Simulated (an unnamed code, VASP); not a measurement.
**SrAl2Os: VASP beside the unnamed code**

```
Sr Al Os
1.0
     3.18388    0.00000    0.00000
     0.00000    3.18388    0.00000
     0.00000    0.00000    7.79521
Sr Al Os
1 2 1
Cartesian
  1.5919 1.5919 0.0000
  0.0000 0.0000 5.2514
  0.0000 0.0000 2.5438
  1.5919 1.5919 3.8976
```

Change from the starting cell: the structure that the rattled cell fell into.

Alike in both runs: functional PBE; k mesh 14 × 14 × 6; occupations gaussian, width 0.1 eV; no spin polarisation.

The unnamed code relaxed the structure, and its values are those at the end. VASP's run is a single point on that final structure, the one shown.

```csv
,VASP,unnamed code
version,VASP 6.6.1,unnamed code
potentials or method,"VASP PAW PBE potentials, release 64 (Sr_sv, Al, Os)","scalar-relativistic, plane waves, PAW"
plane-wave cutoff (eV),520,420
valence electrons in the cell,24,32
```

```tsv
	VASP	unnamed code	unnamed code less VASP
gap on the k mesh at the Fermi level (eV)	none	none	-
pressure (GPa)	0.1	0.0	-0.10
```

A gap of «none» marks a metal or a gap that the smearing closes. The functional is the same, so the differences come from potentials, cutoffs and numerics. VASP's potentials hold 24 valence electrons a cell and the unnamed code's 32, so a difference there can come from the potentials and not from the codes.

Neither program's run includes spin-orbit coupling.

Time and hardware:

- unnamed code: 57 s of wall time on 1 thread of an Arm Neoverse V1, started by `dft run input.yaml --threads 1 --pin off --max-ram 2048MiB --backend cpu --events-out ev --progress --plain --runs-dir out`.

Each run was timed once on a shared host, so it is rough. The unnamed code's time covers its whole relaxation, of 4 steps. The unnamed code was a development build.
